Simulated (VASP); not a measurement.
# SnSeS in VASP: further runs, part 2 of 2

VASP 6.6.1. The steps go on from the part before.

## (5) Single point, PBE+D3(BJ)

This run uses another cell than the first one.

INCAR reads:

```
SYSTEM = SnSeS
ALGO = Normal ; DIPOL = 0.5 0.5 0.500
EDIFF = 1E-6 ; ENCUT = 400
GGA = PE ; GGA_COMPAT = .FALSE.
IDIPOL = 3 ; ISIF = 2
ISMEAR = 0 ; IVDW = 12
LASPH = .TRUE. ; LCHARG = .FALSE.
LDIPOL = .TRUE. ; LREAL = .FALSE.
LWAVE = .FALSE. ; NBANDS = 20
NELM = 120 ; NELMDL = -8
PREC = Accurate ; SIGMA = 0.01
```

KPOINTS reads:

```
k-points
0
G
  12 12 1
  0 0 0
```

POSCAR reads:

```
SnSeS
1.0
    3.8660000000      0.0000000000      0.0000000000
   -1.9330000000      3.3480542110      0.0000000000
    0.0000000000      0.0000000000     32.0000000000
Sn S Se
1 1 1
Direct
    0.0000000000      0.0000000000      0.5014984653
    0.3333333333      0.6666666667      0.5476325881
    0.3333333333      0.6666666667      0.4506950881
```

Potentials or basis: VASP PAW PBE potentials, release 64 (Sn_d, S, Se).

The run is started by

```
cat potpaw_PBE.64/Sn_d/POTCAR potpaw_PBE.64/S/POTCAR potpaw_PBE.64/Se/POTCAR > POTCAR
mpirun -np 1 vasp_std > vasp.out
```

OUTCAR:

```text
SYSTEM = SnSeS
   EDIFF = 1E-6
   ENCUT = 400
   GGA = PE
   ISIF = 2
   ISMEAR = 0
   IVDW = 12
   LASPH = .TRUE.
   LREAL = .FALSE.
   NELM = 120
   NELMDL = -8
   PREC = Accurate
 IVDW          = 12

 ion  position               nearest neighbor table
   1  0.000  0.000  0.501-   2 2.68   2 2.68   2 2.68   3 2.76   3 2.76   3 2.76
   2  0.333  0.667  0.548-   1 2.68   1 2.68   1 2.68
   3  0.333  0.667  0.451-   1 2.76   1 2.76   1 2.76

  LATTYP: Found a hexagonal cell.
 ALAT       =     3.8660000000
 C/A-ratio  =     8.2772891878

  Lattice vectors:

 A1 = (   3.8660000000,   0.0000000000,   0.0000000000)
 A2 = (  -1.9330000000,   3.3480542110,   0.0000000000)
 A3 = (   0.0000000000,   0.0000000000,  32.0000000000)

Analysis of symmetry for initial positions (statically):
=====================================================================
 Subroutine PRICEL returns:
 Original cell was already a primitive cell.

 Routine SETGRP: Setting up the symmetry group for a
 hexagonal supercell.

 Subroutine GETGRP returns: Found  6 space group operations
 (whereof  6 operations were pure point group operations)
 out of a pool of 24 trial point group operations.

The static configuration has the point symmetry C_3v.

Analysis of symmetry for dynamics (positions and initial velocities):
=====================================================================
 Subroutine PRICEL returns:
 Original cell was already a primitive cell.

 Routine SETGRP: Setting up the symmetry group for a
 hexagonal supercell.

 Subroutine GETGRP returns: Found  6 space group operations
 (whereof  6 operations were pure point group operations)
 out of a pool of 24 trial point group operations.

The dynamic configuration has the point symmetry C_3v.

 Subroutine INISYM returns: Found  6 space group operations
 (whereof  6 operations are pure point group operations),
 and found     1 'primitive' translations

----------------------------------------------------------------------------------------

                                     Primitive cell

  volume of cell :     414.1945

  direct lattice vectors                    reciprocal lattice vectors
     3.866000000  0.000000000  0.000000000     0.258665287  0.149340473  0.000000000
    -1.933000000  3.348054211  0.000000000     0.000000000  0.298680946  0.000000000
     0.000000000  0.000000000 32.000000000     0.000000000  0.000000000  0.031250000

  length of vectors
     3.866000000  3.866000000 32.000000000     0.298680946  0.298680946  0.031250000

  position of ions in fractional coordinates (direct lattice)
     0.000000000  0.000000000  0.501498465
     0.333333333  0.666666667  0.547632588
     0.333333333  0.666666667  0.450695088

  ion indices of the primitive-cell ions
   primitive index   ion index
                 1           1
                 2           2
                 3           3

----------------------------------------------------------------------------------------

 KPOINTS: k-points

Automatic generation of k-mesh.
 Grid dimensions read from file:
 generate k-points for:   12   12    1

 Generating k-lattice:

  Cartesian coordinates                     Fractional coordinates (reciprocal lattice)
     0.021555441  0.012445039  0.000000000     0.083333333  0.000000000  0.000000000
     0.000000000  0.024890079  0.000000000     0.000000000  0.083333333  0.000000000
     0.000000000  0.000000000  0.031250000     0.000000000  0.000000000  1.000000000

  Length of vectors
     0.024890079  0.024890079  0.031250000

  Shift w.r.t. Gamma in fractional coordinates (k-lattice)
     0.000000000  0.000000000  0.000000000

 Subroutine IBZKPT returns following result:
 ===========================================

 Found     19 irreducible k-points:

 Following reciprocal coordinates:
            Coordinates               Weight
  0.000000  0.000000  0.000000      1.000000
  0.083333  0.000000  0.000000      6.000000
  0.166667  0.000000  0.000000      6.000000
  0.250000  0.000000  0.000000      6.000000
  0.333333 -0.000000  0.000000      6.000000
  0.416667  0.000000  0.000000      6.000000
[... 11 lines left out ...]
  0.333333  0.250000  0.000000     12.000000
  0.333333  0.333333  0.000000      2.000000
   k-points           NKPTS =     19   k-points in BZ     NKDIM =     19   number of bands    NBANDS=     20
   number of dos      NEDOS =    301   number of ions     NIONS =      3
   total plane-waves  NPLWV = 164640
   dimension x,y,z NGX =    28 NGY =   28 NGZ =  210
   dimension x,y,z NGXF=    56 NGYF=   56 NGZF=  420
   ions per type =               1   1   1
   NGX,Y,Z   is equivalent  to a cutoff of  12.04, 12.04, 10.91 a.u.
   NGXF,Y,Z  is equivalent  to a cutoff of  24.08, 24.08, 21.82 a.u.
 SYSTEM =  SnSeS
   PREC   = accura    normal or accurate (medium, high low for compatibility)
   ISTART =      0    job   : 0-new  1-cont  2-samecut
   ICHARG =      2    charge: 1-file 2-atom 10-const
   ISPIN  =      1    spin polarized calculation?
   LNONCOLLINEAR =      F non collinear calculations
   LSORBIT =      F    spin-orbit coupling
   LASPH  =      T    aspherical Exc in radial PAW
   ENCUT  =  400.0 eV  29.40 Ry    5.42 a.u.   6.30  6.30 52.18*2*pi/ulx,y,z
   NELM   =    120;   NELMIN=  2; NELMDL= -8     # of ELM steps
   EDIFF  = 0.1E-05   stopping-criterion for ELM
   LREAL  =      F    real-space projection
[... 7 lines left out ...]
   TEBEG  =    0.0;   TEEND  =   0.0 temperature during run
   PSTRESS=    0.0 pullay stress
   NELECT =      26.0000    total number of electrons
   NUPDOWN=      -1.0000    fix difference up-down
   EMIN   =  10.00;   EMAX   =-10.00  energy-range for DOS
   EFERMI =   0.00;   METHOD = LEGACY
   ISMEAR =     0;   SIGMA  =   0.01  broadening in eV -4-tet -1-fermi 0-gaus
   EFERMI_NEDOS =   21; number of points for ismear=-14 and -15
   IALGO  =     38    algorithm
   IMIX   =      4    mixing-type and parameters
     AMIX     =   0.40;   BMIX     =  1.00
     AMIX_MAG =   1.60;   BMIX_MAG =  1.00
  volume/ion in A,a.u.               =     138.06       931.71
  Fermi-wavevector in a.u.,A,eV,Ry     =   0.650626  1.229504  5.759533  0.423314
  Thomas-Fermi vector in A             =   1.719965
   LORBIT       =      0    0 simple, 1 ext, 2 COOP (PROOUT), +10 PAW based schemes
   GGA     = PE    functional components
   LHFCALC =     F    Hartree Fock is set to
   AEXX    =    0.0000 exact exchange contribution
   IVDW    =    12    specifies the selected vdW correction
   LEPSILON=     F    determine dielectric tensor
   LRPA    =     F    only Hartree local field effects (RPA)
 non-spin polarized calculation
 Gauss-broadening in eV      SIGMA  =   0.01
  energy-cutoff  :      400.00
  volume of cell :      414.19
 maximum number of plane-waves:      7557
 NGX is ok and might be reduce to    28
   NGX = 13   NGY = 13   NGZ =105

 number of electron      26.0000003 magnetization

 dipolmoment           0.000000      0.000000      0.027048 electrons x Angstroem

 Free energy of the ion-electron system (eV)
  ---------------------------------------------------
  ext. energy  EPLUGINS =         0.00000000
  ---------------------------------------------------
  free energy    TOTEN  =       -11.40440274 eV

  energy without entropy =      -11.40432436  energy(sigma->0) =      -11.40436355

 E-fermi :  -4.0660     XC(G=0):  -2.0798

 val. band max:       -4.0660270904   @ k =   0.3333   0.3333   0.0000
 cond. band min:      -3.9232770228   @ k =   0.5000   0.0000   0.0000
 fundamental gap:      0.1427500676
 Fermi energy:        -4.0660266873

 k-point     1 :       0.0000    0.0000    0.0000
  band No.  band energies     occupation
      1     -25.9687      2.00000
      2     -25.9687      2.00000
      3     -25.9037      2.00000
      4     -25.9017      2.00000
      5     -25.9017      2.00000
      6     -17.9642      2.00000
[... 12 lines left out ...]
     19       1.7545      0.00000
     20       1.9329      0.00000
[... 392 lines left out ...]
 k-point    19 :       0.3333    0.3333    0.0000
  band No.  band energies     occupation
      1     -25.9648      2.00000
      2     -25.9403      2.00000
      3     -25.9369      2.00000
      4     -25.9184      2.00000
      5     -25.8763      2.00000
      6     -16.5573      2.00000
[... 12 lines left out ...]
     19       3.5766      0.00000
     20       4.3485      0.00000

------------------------ aborting loop because EDIFF is reached ----------------------------------------

 vacuum level on the upper side and lower side of the slab       (xc-potential included)         0.178        -0.192

 Edisp (eV)   -0.67061

 E8    (eV) :    -0.3029

  FORCE on cell =-STRESS in cart. coord.  units (eV):
  Direction    XX          YY          ZZ          XY          YZ          ZX
  --------------------------------------------------------------------------------------
  -------------------------------------------------------------------------------------
  Total      -3.11727    -3.11727     4.51827    -0.00000    -0.00000     0.00000
  in kB     -12.05814   -12.05814    17.47748    -0.00000    -0.00000     0.00000
  external pressure =       -2.21 kB  Pullay stress =        0.00 kB

 VOLUME and BASIS-vectors are now :
 -----------------------------------------------------------------------------
  energy-cutoff  :      400.00
  volume of cell :      414.19
      direct lattice vectors                 reciprocal lattice vectors
     3.866000000  0.000000000  0.000000000     0.258665287  0.149340473  0.000000000
    -1.933000000  3.348054211  0.000000000     0.000000000  0.298680946  0.000000000
     0.000000000  0.000000000 32.000000000     0.000000000  0.000000000  0.031250000

 POSITION                                       TOTAL-FORCE (eV/Angst)
 -----------------------------------------------------------------------------------
      0.00000      0.00000     16.04795         0.000000     -0.000000      0.106516
     -0.00000      2.23204     17.52424        -0.000000      0.000000      1.409490
     -0.00000      2.23204     14.42224        -0.000000     -0.000000     -1.516007
 -----------------------------------------------------------------------------------
    total drift:                                0.000000     -0.000000      0.002235

  FREE ENERGIE OF THE ION-ELECTRON SYSTEM (eV)
  ---------------------------------------------------
  free  energy   TOTEN  =       -12.0750084668 eV

  energy  without entropy=      -12.0749300862  energy(sigma->0) =      -12.07496928

 vacuum level on the upper side and lower side of the slab         2.132         1.754
```

stdout:

```text
POSCAR found type information on POSCAR SnS Se
 POSCAR found :  3 types and       3 ions
 scaLAPACK will be used
 LDA part: xc-table for (Slater+PW92), standard interpolation
 POSCAR, INCAR and KPOINTS ok, starting setup
 FFT: planning ... GRIDC
 FFT: planning ... GRID_SOFT
 FFT: planning ... GRID
 WAVECAR not read
 entering main loop
```

Run time: 4 min. Hardware: 1 thread of Intel Xeon (Emerald Rapids), shared host; peak memory 0.46 GiB.

Results:

| Quantity | Value |
| --- | --- |
| Free energy | -12.0750 eV |
| Largest force | 1.516 eV/Å |
| Band gap on the k mesh | zero (bands 13 and 14 overlap by 0.22 eV) |
| Dispersion energy per atom | -0.224 eV |

Forces in eV/Å, atoms in the order of the input:
```
Sn   0.000  0.000  0.107
S    0.000  0.000  1.409
Se   0.000  0.000 -1.516
```

Caveat: spin-orbit coupling is left out, which moves the levels of the heavy elements.

## (6) Summary

```tsv
cell	gap on the mesh (eV)	largest force (eV/Å)
a = 3.964, b = 3.964, c = 32.000 Å, angles 90.0, 90.0, 120.0°, 3 atoms, atomic positions A	none	0.53
a = 3.572, b = 3.572, c = 32.000 Å, angles 90.0, 90.0, 120.0°, 3 atoms, atomic positions B	none	0.59
a = 3.377, b = 3.377, c = 32.000 Å, angles 90.0, 90.0, 120.0°, 3 atoms, atomic positions C	none	1.19
a = 3.866, b = 3.866, c = 32.000 Å, angles 90.0, 90.0, 120.0°, 3 atoms, atomic positions D	none	1.52
```

Alike in all rows: task single point; level PBE+D3(BJ); potentials or basis VASP PAW PBE potentials, release 64 (Sn_d, S, Se); no spin polarisation; k mesh 12 × 12 × 1; cutoff (eV) 400; smearing gaussian 0.01 eV.

Caveats: spin-orbit coupling is left out, which moves the levels of the heavy elements.

Total energies depend on the potentials used, so only differences within one code and one set of settings carry meaning.

The gap in the log of VASP goes by the Fermi energy; the results here count the filled bands.